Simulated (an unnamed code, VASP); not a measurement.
Two plane-wave programs on CsH

POSCAR

```
CsH
1.0
    0.0996250000      3.1880000000      3.1880000000
    3.2876250000      0.0000000000      3.2876250000
    3.1880000000      3.1880000000      0.0996250000
Cs H
1 1
Direct
    0.0000000000      0.0000000000      0.0000000000
    0.5000000000      0.5000000000      0.5000000000
```

File INCAR.step1:

```
ALGO     = Normal         # electronic algorithm
EDIFF    = 1E-4           # SCF threshold, eV
ENCUT    = 520            # plane-wave cutoff, eV
GGA      = PE             # functional
ISMEAR   = 0              # smearing method
LASPH    = True           # aspherical terms in the spheres
LCHARG   = False          # write CHGCAR
LREAL    = False          # projectors in reciprocal space
LWAVE    = True           # write WAVECAR
NBANDS   = 12             # bands
NELM     = 60             # most SCF steps
PREC     = Accurate       # precision mode
SIGMA    = 0.05           # smearing width, eV
```

Contents of INCAR.step2:

```
ALGO     = Normal         # electronic algorithm
EDIFF    = 1E-6           # SCF threshold, eV
ENCUT    = 520            # plane-wave cutoff, eV
ISIF     = 2              # what is computed and relaxed
ISMEAR   = 0              # smearing method
ISTART   = 1            
LASPH    = True           # aspherical terms in the spheres
LCHARG   = False          # write CHGCAR
LMIXTAU  = True         
LREAL    = False          # projectors in reciprocal space
LWAVE    = False          # write WAVECAR
METAGGA  = R2SCAN         # meta-GGA
NBANDS   = 12             # bands
NELM     = 60             # most SCF steps
PREC     = Accurate       # precision mode
SIGMA    = 0.05           # smearing width, eV
```

File KPOINTS:

```
k-points
0
Gamma
  6 6 6
```

Input for the unnamed code:

```yaml
crystal:
  lattice:
    - [0.099625, 3.188, 3.188]
    - [3.287625, 0.0, 3.287625]
    - [3.188, 3.188, 0.099625]
  atoms:
    - { symbol: Cs, position: [0.0, 0.0, 0.0] }
    - { symbol: H, position: [0.5, 0.5, 0.5] }
basis:
  ecutwfc: 500
kpoints:
  mp_grid: { grid: [6, 6, 6] }
hamiltonian:
  xc: r2scan
scf:
  occupations: { method: gaussian, width: 0.05 }
output:
  forces: true
  stress: true
  eigenvalues: true
```

Change from the starting cell: strain +0.0625 x Voigt [0, 0, 0, 0, 1, 0], atoms carried along.

Alike in both runs: task single point; functional r2SCAN; k mesh 6 × 6 × 6; occupations gaussian, width 0.05 eV; no spin polarisation.

|  | VASP | unnamed code |
| --- | --- | --- |
| version | VASP 6.6.1 | unnamed code |
| potentials or method | VASP PAW PBE potentials, release 64 (Cs_sv, H) | scalar-relativistic, plane waves, PAW |
| plane-wave cutoff (eV) | 520 | 500 |
| valence electrons in the cell | 10 | 10 |

VASP gave:

| Item | Value |
| --- | --- |
| gap on the k mesh at the Fermi level (eV) | 2.64 |
| least direct gap on the mesh (eV) | 2.65 |
| pressure (GPa) | 0.0 |
| traceless stress, the component that is largest in VASP (GPa) | -0.29 |

Q: Which values does the unnamed code return?

A: gap on the k mesh at the Fermi level (eV): 2.66; least direct gap on the mesh (eV): 2.67; pressure (GPa): 0.0; traceless stress, the component that is largest in VASP (GPa): -0.29.

VASP's potentials were made for PBE, not for r2SCAN.

Spin-orbit coupling is off throughout.

Cost of the runs:

- unnamed code: 6 s of wall time on 1 thread of an Arm Neoverse V1, started by `dft run input.yaml --threads 1 --pin off --max-ram 2560MiB --backend cpu --events-out ev --progress --plain --runs-dir out`.

Each time is that of a single run on a shared host, so it is rough. A time includes anything else that the run computed. The unnamed code was a development build.
